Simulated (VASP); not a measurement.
Set up this calculation in VASP 6.6.1, as the native input.

| Property | Result |
| --- | --- |
| Task | single point |
| Functional | r2SCAN |
| Potentials or basis | VASP PAW PBE potentials, release 64 (In_d, P) |
| Cutoff | 550 eV |
| k mesh | 6 × 6 × 6 |
| Occupations | gaussian, width 0.1 eV |
| Spin | no spin polarisation |
| Dipole correction | no |
| Further INCAR settings | ALGO = Normal; EDIFF = 1e-06; NBANDS = 38 |

InP3:

```
CELL_PARAMETERS angstrom
3.74156 2.16019 3.36918
-3.74156 2.16019 3.36918
0.00000 -4.32038 3.36918
ATOMIC_POSITIONS crystal
In 0.27027 0.27027 0.27027
In 0.72973 0.72973 0.72973
P 0.79829 0.24468 0.79829
P 0.79829 0.79829 0.24468
P 0.24468 0.79829 0.79829
P 0.20171 0.75532 0.20171
P 0.75532 0.20171 0.20171
P 0.20171 0.20171 0.75532
```

One way to write it, as run:

POSCAR

```
InP3
1.0
    3.7415560490      2.1601883921      3.3691761722
   -3.7415560490      2.1601883921      3.3691761722
    0.0000000000     -4.3203767842      3.3691761722
In P
2 6
Direct
    0.2702664727      0.2702664727      0.2702664727
    0.7297335273      0.7297335273      0.7297335273
    0.7982906188      0.2446845573      0.7982906188
    0.7982906188      0.7982906188      0.2446845573
    0.2446845573      0.7982906188      0.7982906188
    0.2017093812      0.7553154427      0.2017093812
    0.7553154427      0.2017093812      0.2017093812
    0.2017093812      0.2017093812      0.7553154427
```

INCAR.step1

```
PREC = Accurate
ENCUT = 550
ISMEAR = 0
SIGMA = 0.1
LREAL = False
LASPH = True
NELM = 120
NBANDS = 38
GGA = PE
ALGO = Normal
EDIFF = 1E-5
LWAVE = True
LCHARG = False
GGA_COMPAT = False
```

INCAR.step2

```
PREC = Accurate
ENCUT = 550
EDIFF = 1E-6
ISMEAR = 0
SIGMA = 0.1
LREAL = False
LASPH = True
NELM = 120
ALGO = Normal
ISIF = 2
LWAVE = False
LCHARG = False
METAGGA = R2SCAN
LMIXTAU = True
NBANDS = 38
ISTART = 1
GGA_COMPAT = False
```

KPOINTS

```
regular mesh
0
Gamma
  6 6 6
```

Potentials or basis: VASP PAW PBE potentials, release 64 (In_d, P).

Command:

```console
$ cat potpaw_PBE.64/In_d/POTCAR potpaw_PBE.64/P/POTCAR > POTCAR
$ cp INCAR.step1 INCAR
$ mpirun -np 1 vasp_std > vasp.out
$ cp INCAR.step2 INCAR
$ mpirun -np 1 vasp_std > vasp.out
```

It gave:

```json
{
  "Pressure": "-0.4 GPa",
  "Largest force": "0.104 eV/Å",
  "Band gap on the k mesh": "zero (bands 28 and 29 overlap by 0.33 eV)"
}
```

Caveat: semilocal functionals underestimate gaps, and a narrow one can read as zero; the PAW data sets were made with another functional, which shifts forces and pressure a little; spin-orbit coupling is left out, which moves the levels of the heavy elements.

It took 9.4 min on 1 thread of Oxide Virtual Turin-like Processor, on a shared host, peak memory 0.35 GiB.
